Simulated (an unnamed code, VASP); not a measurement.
NbTe: VASP beside the unnamed code

The input INCAR:

```
SYSTEM = NbTe
PREC = Accurate ; ENCUT = 520
EDIFF = 1E-6 ; ISMEAR = -1
SIGMA = 0.05 ; LREAL = .FALSE.
LASPH = .TRUE. ; NELM = 100
ALGO = Normal ; ISIF = 2
LWAVE = .FALSE. ; LCHARG = .FALSE.
GGA = PE ; NBANDS = 16
```

The input KPOINTS:

```
Automatic mesh
0
G
  6 6 5
  0 0 0
```

POSCAR

```
NbTe
1.0
    3.6967880686      0.0000000000      0.0000000000
   -1.8483990260      3.2015162839      0.0000000000
    0.0000000000      0.0000000000      3.6880426930
Nb Te
1 1
Direct
    0.0207000000      0.0233400000      0.5054400000
    0.7004400000      0.3317300000      0.9915500000
```

Input for the unnamed code:

```yaml
crystal:
  lattice:
    - [3.6967880686376646, 0.0, 0.0]
    - [-1.8483990259715715, 3.201516283867292, 0.0]
    - [0.0, 0.0, 3.688042693038817]
  atoms:
    - { symbol: Nb, position: [0.0207, 0.02334, 0.50544] }
    - { symbol: Te, position: [0.70044, 0.33173, 0.99155] }
basis:
  ecutwfc: 540.0
  xc_grid: 2
kpoints:
  mp_grid:
    grid: [6, 6, 5]
hamiltonian:
  xc: pbe
scf:
  convergence:
    dr2_threshold: 1.0e-09
  occupations:
    method: fermi_dirac
    width: 0.05
output:
  forces: true
  stress: true
```

Alike in both runs: task single point; functional PBE; k mesh 6 × 6 × 5; occupations fermi-dirac, width 0.05 eV; no spin polarisation.

```csv
,VASP,unnamed code
version,VASP 6.6.1,unnamed code
potentials or method,"VASP PAW PBE potentials, release 64 (Nb_sv, Te), cutoff 520 eV","plane waves, PAW"
valence electrons in the cell,19,29
```

|  | VASP | unnamed code | unnamed code less VASP |
| --- | --- | --- | --- |
| pressure (GPa) | 0.8 | 1.0 | +0.22 |
| traceless stress, the component that is largest in VASP (GPa) | -2.43 | -2.47 | -0.043 |
| rms of the force components (eV/Å) | 0.801 | 0.804 | +0.0035 |

Atom by atom the forces differ by 0.004 eV/Å (rms over components). With one functional, cell and mesh, what is left measures potentials, basis and numerics. VASP's potentials hold 19 valence electrons a cell and the unnamed code's 29, so a difference there can come from the potentials and not from the codes. The unnamed code's warnings: stress scf threshold loose.

Neither program's run includes spin-orbit coupling.
